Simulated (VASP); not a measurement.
# AlW14 (a cell with a defect) in VASP: single point with PBEsol

Aim: the single point of AlW14 (a cell with a defect) with PBEsol.

All numbers are computed with VASP 6.6.1; they aren't measurements. Logs are shortened: lines on timing, memory, paths and dates and some standing lists are left out, and cuts for length are marked.

**1. The cell of the first run**

The cell holds a defect, 15 atoms: a = 6.368 Å, b = 6.368 Å, c = 6.368 Å, α = 90.00°, β = 90.00°, γ = 90.00°.

**2. Single point, PBEsol**

INCAR reads:

```
SYSTEM = AlW14
PREC = Accurate
ENCUT = 400
EDIFF = 1E-6
ISMEAR = 1
SIGMA = 0.1
LREAL = .FALSE.
LASPH = .TRUE.
NELM = 120
ALGO = Normal
ISIF = 2
LWAVE = .FALSE.
LCHARG = .TRUE.
GGA = PS
LELF = .TRUE.
LVHAR = .TRUE.
NBANDS = 112
GGA_COMPAT = .FALSE.
```

KPOINTS reads:

```
Automatic mesh
0
G
  3 3 3
  0 0 0
```

POSCAR reads:

```
AlW14
1.0
    6.3684112200      0.0000000000      0.0000000000
    0.0000000000      6.3684112200      0.0000000000
    0.0000000000      0.0000000000      6.3684112200
W Al
14 1
Direct
   -0.0000802200     -0.0006849800     -0.0003633700
    0.0029345800      0.0023317300      0.4964015000
    0.2441378800      0.2435326100      0.7545084700
    0.0029335300      0.4960865700      0.0026512700
    0.2441400100      0.7541887500      0.2438533200
   -0.0007201800      0.4983458200      0.4986637300
    0.2478494600      0.7460717800      0.7463905600
    0.4966842000      0.0023323200      0.0026480900
    0.7547946400      0.2435368100      0.2438565400
    0.4989445100     -0.0013169100      0.4986623200
    0.7466793400      0.2472440100      0.7463966900
    0.4989472100      0.4983463200     -0.0010048600
    0.7466735800      0.7460745400      0.2475652000
    0.7490195400      0.7484197600      0.7487362100
    0.4821687400      0.4815585800      0.4818875400
```

Potentials or basis: VASP PAW PBE potentials, release 64 (W_sv, Al).

Launch:

```console
$ cat potpaw_PBE.64/W_sv/POTCAR potpaw_PBE.64/Al/POTCAR > POTCAR
$ mpirun -np 1 vasp_std > vasp.out
```

OUTCAR:

```text
SYSTEM = AlW14
   PREC = Accurate
   ENCUT = 400
   EDIFF = 1E-6
   ISMEAR = 1
   LREAL = .FALSE.
   LASPH = .TRUE.
   NELM = 120
   ISIF = 2
   GGA = PS

 ion  position               nearest neighbor table
   1  1.000  0.999  1.000-   5 2.70   3 2.70   9 2.70  14 2.77  11 2.77  13 2.77   7 2.77   8 3.16
                             2 3.16   4 3.16   4 3.20   2 3.20   8 3.20
   2  0.003  0.002  0.496-   3 2.72   9 2.73   5 2.73  11 2.76   7 2.76  14 2.79  13 2.80  10 3.16
                             6 3.16   1 3.16   1 3.20   6 3.21  10 3.21
   3  0.244  0.244  0.755-   1 2.70   2 2.72   8 2.73   4 2.73  15 2.76  12 2.77  10 2.78   6 2.78
                            11 3.17   7 3.17   7 3.20  11 3.20
   4  0.003  0.496  0.003-   5 2.72   9 2.73   3 2.73   7 2.76  13 2.76  14 2.79  11 2.80   6 3.16
                            12 3.16   1 3.16   1 3.20  12 3.21   6 3.21
   5  0.244  0.754  0.244-   1 2.70   4 2.72   8 2.73   2 2.73  15 2.76  10 2.77  12 2.78   6 2.78
                             7 3.17  13 3.17  13 3.20   7 3.20
   6  0.999  0.498  0.499-   7 2.74  14 2.76  13 2.76  11 2.76   9 2.77   5 2.78   3 2.78  15 3.08
                             4 3.16   2 3.16   2 3.21   4 3.21  15 3.30
   7  0.248  0.746  0.746-   6 2.74   4 2.76   2 2.76  12 2.76  10 2.76   1 2.77   8 2.80  15 2.81
                             3 3.17   5 3.17  14 3.18  14 3.19   5 3.20   3 3.20
   8  0.497  0.002  0.003-   9 2.72   3 2.73   5 2.73  11 2.76  13 2.76  14 2.79   7 2.80  12 3.16
                            10 3.16   1 3.16   1 3.20  10 3.21  12 3.21
   9  0.755  0.244  0.244-   1 2.70   8 2.72   2 2.73   4 2.73  15 2.76   6 2.77  10 2.78  12 2.78
                            11 3.17  13 3.17  13 3.20  11 3.20
  10  0.499  0.999  0.499-  11 2.74  14 2.76   7 2.76  13 2.76   5 2.77   3 2.78   9 2.78  15 3.08
                             2 3.16   8 3.16   8 3.21   2 3.21  15 3.30
  11  0.747  0.247  0.746-  10 2.74   8 2.76   2 2.76  12 2.76   6 2.76   1 2.77   4 2.80  15 2.81
                             3 3.17   9 3.17  14 3.18  14 3.19   9 3.20   3 3.20
  12  0.499  0.498  0.999-  13 2.74  14 2.76   7 2.76  11 2.76   3 2.77   5 2.78   9 2.78  15 3.08
                             4 3.16   8 3.16   8 3.21   4 3.21  15 3.30
  13  0.747  0.746  0.248-  12 2.74   4 2.76   8 2.76   6 2.76  10 2.76   1 2.77   2 2.80  15 2.81
                             9 3.17   5 3.17  14 3.18  14 3.19   5 3.20   9 3.20
  14  0.749  0.748  0.749-  12 2.76   6 2.76  10 2.76   1 2.77   8 2.79   2 2.79   4 2.79  15 2.94
                            11 3.18  13 3.18   7 3.18   7 3.19  13 3.19  11 3.19
  15  0.482  0.482  0.482-   3 2.76   9 2.76   5 2.76  11 2.81   7 2.81  13 2.81  14 2.94  10 3.08
                             6 3.08  12 3.08  12 3.30   6 3.30  10 3.30

  LATTYP: Found a simple cubic cell.
 ALAT       =     6.3684112200

  Lattice vectors:

 A1 = (   6.3684112200,   0.0000000000,   0.0000000000)
 A2 = (   0.0000000000,   6.3684112200,   0.0000000000)
 A3 = (   0.0000000000,   0.0000000000,   6.3684112200)

Analysis of symmetry for initial positions (statically):
=====================================================================
 Subroutine PRICEL returns:
 Original cell was already a primitive cell.

 Routine SETGRP: Setting up the symmetry group for a
 simple cubic supercell.

 Subroutine GETGRP returns: Found  2 space group operations
 (whereof  1 operations were pure point group operations)
 out of a pool of 48 trial point group operations.

The static configuration has the point symmetry C_1 .
 The point group associated with its full space group is C_1h.

Analysis of symmetry for dynamics (positions and initial velocities):
=====================================================================
 Subroutine PRICEL returns:
 Original cell was already a primitive cell.

 Routine SETGRP: Setting up the symmetry group for a
 simple cubic supercell.

 Subroutine GETGRP returns: Found  2 space group operations
 (whereof  1 operations were pure point group operations)
 out of a pool of 48 trial point group operations.

The dynamic configuration has the point symmetry C_1 .
 The point group associated with its full space group is C_1h.

 Subroutine INISYM returns: Found  2 space group operations
 (whereof  1 operations are pure point group operations),
 and found     1 'primitive' translations

----------------------------------------------------------------------------------------

                                     Primitive cell

  volume of cell :     258.2815

  direct lattice vectors                    reciprocal lattice vectors
     6.368411220  0.000000000  0.000000000     0.157025036  0.000000000  0.000000000
     0.000000000  6.368411220  0.000000000     0.000000000  0.157025036  0.000000000
     0.000000000  0.000000000  6.368411220     0.000000000  0.000000000  0.157025036

  length of vectors
     6.368411220  6.368411220  6.368411220     0.157025036  0.157025036  0.157025036

  position of ions in fractional coordinates (direct lattice)
     0.999919780  0.999315020  0.999636630
     0.002934580  0.002331730  0.496401500
     0.244137880  0.243532610  0.754508470
     0.002933530  0.496086570  0.002651270
     0.244140010  0.754188750  0.243853320
     0.999279820  0.498345820  0.498663730
     0.247849460  0.746071780  0.746390560
     0.496684200  0.002332320  0.002648090
     0.754794640  0.243536810  0.243856540
     0.498944510  0.998683090  0.498662320
     0.746679340  0.247244010  0.746396690
     0.498947210  0.498346320  0.998995140
     0.746673580  0.746074540  0.247565200
     0.749019540  0.748419760  0.748736210
     0.482168740  0.481558580  0.481887540

  ion indices of the primitive-cell ions
   primitive index   ion index
                 1           1
                 2           2
                 3           3
                 4           4
                 5           5
                 6           6
                 7           7
                 8           8
                 9           9
                10          10
                11          11
                12          12
                13          13
                14          14
                15          15

----------------------------------------------------------------------------------------

 KPOINTS: Automatic mesh

Automatic generation of k-mesh.
 Grid dimensions read from file:
 generate k-points for:    3    3    3

 Generating k-lattice:

  Cartesian coordinates                     Fractional coordinates (reciprocal lattice)
     0.052341679  0.000000000  0.000000000     0.333333333  0.000000000  0.000000000
     0.000000000  0.052341679  0.000000000     0.000000000  0.333333333  0.000000000
     0.000000000  0.000000000  0.052341679     0.000000000  0.000000000  0.333333333

  Length of vectors
     0.052341679  0.052341679  0.052341679

  Shift w.r.t. Gamma in fractional coordinates (k-lattice)
     0.000000000  0.000000000  0.000000000

 Subroutine IBZKPT returns following result:
 ===========================================

 Found     10 irreducible k-points:

 Following reciprocal coordinates:
            Coordinates               Weight
  0.000000  0.000000  0.000000      1.000000
  0.333333  0.000000  0.000000      4.000000
  0.000000  0.333333  0.000000      2.000000
  0.333333  0.333333  0.000000      4.000000
  0.333333  0.000000  0.333333      2.000000
 -0.333333  0.333333  0.000000      4.000000
 -0.333333  0.000000  0.333333      2.000000
  0.333333  0.333333  0.333333      2.000000
 -0.333333  0.333333  0.333333      4.000000
  0.333333 -0.333333  0.333333      2.000000
   k-points           NKPTS =     10   k-points in BZ     NKDIM =     10   number of bands    NBANDS=    112
   number of dos      NEDOS =    301   number of ions     NIONS =     15
   total plane-waves  NPLWV =  74088
   dimension x,y,z NGX =    42 NGY =   42 NGZ =   42
   dimension x,y,z NGXF=    84 NGYF=   84 NGZF=   84
   ions per type =              14   1
   NGX,Y,Z   is equivalent  to a cutoff of  10.96, 10.96, 10.96 a.u.
   NGXF,Y,Z  is equivalent  to a cutoff of  21.93, 21.93, 21.93 a.u.
 SYSTEM =  AlW14
   PREC   = accura    normal or accurate (medium, high low for compatibility)
   ISTART =      0    job   : 0-new  1-cont  2-samecut
   ICHARG =      2    charge: 1-file 2-atom 10-const
   ISPIN  =      1    spin polarized calculation?
   LNONCOLLINEAR =      F non collinear calculations
   LSORBIT =      F    spin-orbit coupling
   LASPH  =      T    aspherical Exc in radial PAW
   ENCUT  =  400.0 eV  29.40 Ry    5.42 a.u.  10.39 10.39 10.39*2*pi/ulx,y,z
   NELM   =    120;   NELMIN=  2; NELMDL= -5     # of ELM steps
   EDIFF  = 0.1E-05   stopping-criterion for ELM
   LREAL  =      F    real-space projection
   EDIFFG = 0.1E-04   stopping-criterion for IOM
   NSW    =      0    number of steps for IOM
   IBRION =     -1    ionic relax: 0-MD 1-quasi-New 2-CG
   NFREE  =      0    steps in history (QN), initial steepest desc. (CG)
   ISIF   =      2    stress and relaxation
   ISYM   =      2    0-nonsym 1-usesym 2-fastsym
   POTIM  = 0.5000    time-step for ionic-motion
   TEBEG  =    0.0;   TEEND  =   0.0 temperature during run
   PSTRESS=    0.0 pullay stress
   NELECT =     199.0000    total number of electrons
   NUPDOWN=      -1.0000    fix difference up-down
   EMIN   =  10.00;   EMAX   =-10.00  energy-range for DOS
   EFERMI =   0.00;   METHOD = LEGACY
   ISMEAR =     1;   SIGMA  =   0.10  broadening in eV -4-tet -1-fermi 0-gaus
   EFERMI_NEDOS =   21; number of points for ismear=-14 and -15
   IALGO  =     38    algorithm
   IMIX   =      4    mixing-type and parameters
     AMIX     =   0.40;   BMIX     =  1.00
     AMIX_MAG =   1.60;   BMIX_MAG =  1.00
  volume/ion in A,a.u.               =      17.22       116.20
  Fermi-wavevector in a.u.,A,eV,Ry     =   1.500818  2.836135 30.646515  2.252455
  Thomas-Fermi vector in A             =   2.612269
   LORBIT       =      0    0 simple, 1 ext, 2 COOP (PROOUT), +10 PAW based schemes
   GGA     = PS    functional components
   LHFCALC =     F    Hartree Fock is set to
   AEXX    =    0.0000 exact exchange contribution
   IVDW    =     0    specifies the selected vdW correction
   LEPSILON=     F    determine dielectric tensor
   LRPA    =     F    only Hartree local field effects (RPA)
 non-spin polarized calculation
 Methfessel and Paxton  Order N= 1 SIGMA  =   0.10
  energy-cutoff  :      400.00
  volume of cell :      258.28
 maximum number of plane-waves:      4701
 NGX is ok and might be reduce to    42
   NGX = 21   NGY = 21   NGZ = 21

 number of electron     199.0000008 magnetization

 Free energy of the ion-electron system (eV)
  ---------------------------------------------------
  ext. energy  EPLUGINS =         0.00000000
  ---------------------------------------------------
  free energy    TOTEN  =      -193.27554166 eV

  energy without entropy =     -193.26194571  energy(sigma->0) =     -193.27100968

 E-fermi :   9.4841     XC(G=0): -13.0095

 val. band max:        9.4808514691   @ k =   0.0000   0.0000   0.0000
 cond. band min:       9.5390877810   @ k =   0.3333   0.3333   0.0000
 fundamental gap:      0.0582363119
 Fermi energy:         9.4840902975

 k-point     1 :       0.0000    0.0000    0.0000
  band No.  band energies     occupation
      1     -64.3262      2.00000
      2     -64.2703      2.00000
      3     -64.2702      2.00000
      4     -64.2473      2.00000
      5     -64.2469      2.00000
      6     -64.2422      2.00000
[... 1129 lines left out ...]
    110      11.8142      0.00000
    111      11.8574      0.00000
 [bands above 111 left out]

------------------------ aborting loop because EDIFF is reached ----------------------------------------

  FORCE on cell =-STRESS in cart. coord.  units (eV):
  Direction    XX          YY          ZZ          XY          YZ          ZX
  --------------------------------------------------------------------------------------
  -------------------------------------------------------------------------------------
  Total      -22.2781333    -22.2774549    -22.2781333     -0.5653562     -0.5653558     -0.5652142
  in kB     -138.1961945   -138.1919861   -138.1961945     -3.5070298     -3.5070275     -3.5061489
  external PRESSURE =    -138.1947917 kB  Pullay stress =       0.0000000 kB

 VOLUME and BASIS-vectors are now :
 -----------------------------------------------------------------------------
  energy-cutoff  :      400.00
  volume of cell :      258.28
      direct lattice vectors                 reciprocal lattice vectors
     6.368411220  0.000000000  0.000000000     0.157025036  0.000000000  0.000000000
     0.000000000  6.368411220  0.000000000     0.000000000  0.157025036  0.000000000
     0.000000000  0.000000000  6.368411220     0.000000000  0.000000000  0.157025036

 POSITION                                       TOTAL-FORCE (eV/Angst)
 -----------------------------------------------------------------------------------
      6.36790      6.36405      6.36610        -0.057273     -0.057134     -0.057273
      0.01869      0.01485      3.16129        -0.052599     -0.052583      0.059132
      1.55477      1.55092      4.80502        -0.056674     -0.056599      0.059535
      0.01868      3.15928      0.01688        -0.052511      0.058785     -0.052511
      1.55478      4.80298      1.55296        -0.056691      0.059637     -0.056691
      6.36382      3.17367      3.17570        -0.072957      0.065058      0.065063
      1.57841      4.75129      4.75332        -0.060325      0.048909      0.049009
      3.16309      0.01485      0.01686         0.059132     -0.052583     -0.052599
      4.80684      1.55094      1.55298         0.059535     -0.056599     -0.056674
      3.17748      6.36002      3.17569         0.065296     -0.073215      0.065296
      4.75516      1.57455      4.75336         0.048751     -0.060051      0.048751
      3.17750      3.17367      6.36201         0.065063      0.065058     -0.072957
      4.75512      4.75131      1.57660         0.049009      0.048909     -0.060325
      4.77006      4.76624      4.76826         0.051695      0.051573      0.051695
      3.07065      3.06676      3.06886         0.010549      0.010836      0.010549
 -----------------------------------------------------------------------------------
    total drift:                               -0.124112      0.000150      0.122888

  FREE ENERGIE OF THE ION-ELECTRON SYSTEM (eV)
  ---------------------------------------------------
  free  energy   TOTEN  =      -193.2755416612 eV

  energy  without entropy=     -193.2619457068  energy(sigma->0) =     -193.27100968
```

Wall time 5.9 min (1 thread of Oxide Virtual Turin-like, shared host); peak memory 0.3 GiB.

Results:

```
Free energy            : -193.2755 eV
Pressure               : -13.8 GPa
Largest force          : 0.118 eV/Å
Band gap on the k mesh : zero (an odd number of electrons rules out a gap without spin polarisation)
```

Forces in eV/Å, atoms in the order of the input:
```
W   -0.057 -0.057 -0.057
W   -0.053 -0.053  0.059
W   -0.057 -0.057  0.060
W   -0.053  0.059 -0.053
W   -0.057  0.060 -0.057
W   -0.073  0.065  0.065
W   -0.060  0.049  0.049
W    0.059 -0.053 -0.053
W    0.060 -0.057 -0.057
W    0.065 -0.073  0.065
W    0.049 -0.060  0.049
W    0.065  0.065 -0.073
W    0.049  0.049 -0.060
W    0.052  0.052  0.052
Al   0.011  0.011  0.011
```

Levels at points of the mesh, in eV from the Fermi level:
```
           k point  band 95  band 96  band 97  band 98  band 99  band 100  band 101  band 102  band 103  band 104
(0.00, 0.00, 0.00)    -0.15     0.00     0.00     0.06     0.36      0.60      0.60      0.98      0.98      1.12
```

Caveat: the PAW data sets were made with another functional, which shifts forces and pressure a little; spin-orbit coupling is left out, which moves the levels of the heavy elements.

The gap in the log of VASP goes by the Fermi energy; the results here count the filled bands.